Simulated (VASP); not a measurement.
## SnPb3O4: single point with PBE

SnPb3O4:

```
Pb O Sn
1.0
     3.92590    0.00000    0.00000
     0.00000    7.85838    0.00000
     0.00000    0.00000    4.96128
Pb O Sn
3 4 1
Direct
  0.50000 0.00000 0.76142
  0.00000 0.25531 0.24410
  0.00000 0.74469 0.24410
  0.50000 0.26129 0.99309
  0.00000 0.00000 0.00369
  0.50000 0.73871 0.99309
  0.00000 0.50000 0.98229
  0.50000 0.50000 0.77822
```

```
Program                : VASP 6.6.1
Task                   : single point
Functional             : PBE
Potentials or basis    : VASP PAW PBE potentials, release 64 (Pb_d, O, Sn_d)
Cutoff                 : 520 eV
k mesh                 : 6 × 4 × 6
Occupations            : fermi-dirac, width 0.02 eV
Spin                   : no spin polarisation
Dipole correction      : no
Further INCAR settings : ALGO = Normal; EDIFF = 1e-07; NBANDS = 50
```

```json
{"Pressure": "4.8 GPa", "Largest force": "0.570 eV/Å", "Band gap on the k mesh": "0.79 eV (least direct gap 2.14 eV)"}
```

Forces in eV/Å, atoms in the order of the input:
```
Pb   0.000  0.000 -0.383
Pb   0.000 -0.002  0.412
Pb   0.000  0.002  0.412
O    0.000 -0.093  0.035
O    0.000  0.000  0.031
O    0.000  0.093  0.035
O    0.000  0.000  0.027
Sn   0.000  0.000 -0.570
```

Stress tensor (GPa, compression positive):
```
5.16 0.00 0.00
0.00 5.14 0.00
0.00 0.00 4.10
```

Levels at points of the mesh, in eV from the valence-band top:
```csv
k point,band 38,band 39,band 40,band 41,band 42,band 43
"(0.00, 0.00, 0.00)",-2.17,-2.04,-0.05,2.19,3.15,3.36
"(0.50, 0.00, 0.00)",-1.67,-1.46,-1.35,0.79,0.80,3.18
"(0.00, 0.50, 0.00)",-2.43,-0.81,0.00,3.06,3.11,3.45
"(0.50, 0.50, 0.00)",-2.01,-1.79,-1.42,2.01,2.04,2.39
"(0.00, 0.00, 0.50)",-1.55,-1.49,-0.97,1.65,2.79,3.01
"(0.50, 0.00, 0.50)",-1.56,-1.46,-0.84,2.77,2.79,3.01
"(0.00, 0.50, 0.50)",-1.61,-1.45,-0.87,1.82,1.96,2.67
"(0.50, 0.50, 0.50)",-2.05,-1.92,-0.95,2.97,2.97,3.23
```

It took 8 min on 1 thread of Intel(R) Xeon(R) Platinum 8488C (Sapphire Rapids), with other jobs on the host, peak memory 0.46 GiB.

Caveat: the cell stands under pressure; spin-orbit coupling is left out, which moves the levels of the heavy elements. A k mesh can miss the band edges.
